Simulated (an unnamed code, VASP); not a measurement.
## Two plane-wave programs on KCl

Contents of INCAR:

```
SYSTEM = KCl
  PREC = Accurate
  ENCUT = 520
  EDIFF = 1E-6
  ISMEAR = -1
  SIGMA = 0.02
  LREAL = .False.
  LASPH = .True.
  NELM = 80
  ALGO = Normal
  ISIF = 2
  LWAVE = .False.
  LCHARG = .False.
  GGA = PE
  NBANDS = 24
```

The input KPOINTS:

```
regular mesh
0
Gamma
  6 6 4
  0 0 0
```

Contents of POSCAR:

```
KCl
1.0
    5.3436722045      0.0000000000      0.0000000000
   -2.6718361022      4.6277558786      0.0000000000
    0.0000000000      0.0000000000      6.2390532212
K Cl
2 2
Direct
    0.3333333333      0.6666666667      0.2500000000
    0.6666666667      0.3333333333      0.7500000000
    0.6666666667      0.3333333333      0.2500000000
    0.3333333333      0.6666666667      0.7500000000
```

Input for the unnamed code:

```yaml
crystal:
  lattice:
    - [5.3436722045, 0.0, 0.0]
    - [-2.6718361022, 4.6277558786, 0.0]
    - [0.0, 0.0, 6.2390532212]
  atoms:
    - { symbol: K, position: [0.3333333333, 0.6666666667, 0.25] }
    - { symbol: K, position: [0.6666666667, 0.3333333333, 0.75] }
    - { symbol: Cl, position: [0.6666666667, 0.3333333333, 0.25] }
    - { symbol: Cl, position: [0.3333333333, 0.6666666667, 0.75] }
kpoints:
  mp_grid: { grid: [6, 6, 4] }
  band_path:
    path:
      - [[0.0, 0.0, 0.0], [0.5, 0.0, 0.0], [0.333333333333, 0.333333333333, 0.0], [0.0, 0.0, 0.0], [0.0, 0.0, 0.5], [0.5, 0.0, 0.5], [0.333333333333, 0.333333333333, 0.5], [0.0, 0.0, 0.5]]
      - [[0.5, 0.0, 0.5], [0.5, 0.0, 0.0]]
      - [[0.333333333333, 0.333333333333, 0.5], [0.333333333333, 0.333333333333, 0.0]]
    npoints: 10
hamiltonian:
  xc: pbe
scf:
  occupations: { method: fermi_dirac, width: 0.02 }
  n_extra_bands: 5
output:
  forces: true
  stress: true
  eigenvalues: true
```

Alike in both runs: task single point; functional PBE; k mesh 6 × 6 × 4; occupations fermi-dirac, width 0.02 eV; no spin polarisation.

|  | VASP | unnamed code |
| --- | --- | --- |
| version | VASP 6.6.1 | unnamed code |
| potentials or method | VASP PAW PBE potentials, release 64 (K_sv, Cl) | plane waves, PAW |
| plane-wave cutoff (eV) | 520 | 420 |
| valence electrons in the cell | 32 | 32 |

The unnamed code gave:

- gap on the k mesh at the Fermi level (eV): 4.77
- pressure (GPa): 0.4
- traceless stress, the component that is largest in VASP (GPa): 0.12

Estimate VASP's values.

gap on the k mesh at the Fermi level (eV): 4.77; pressure (GPa): 0.5; traceless stress, the component that is largest in VASP (GPa): 0.13.
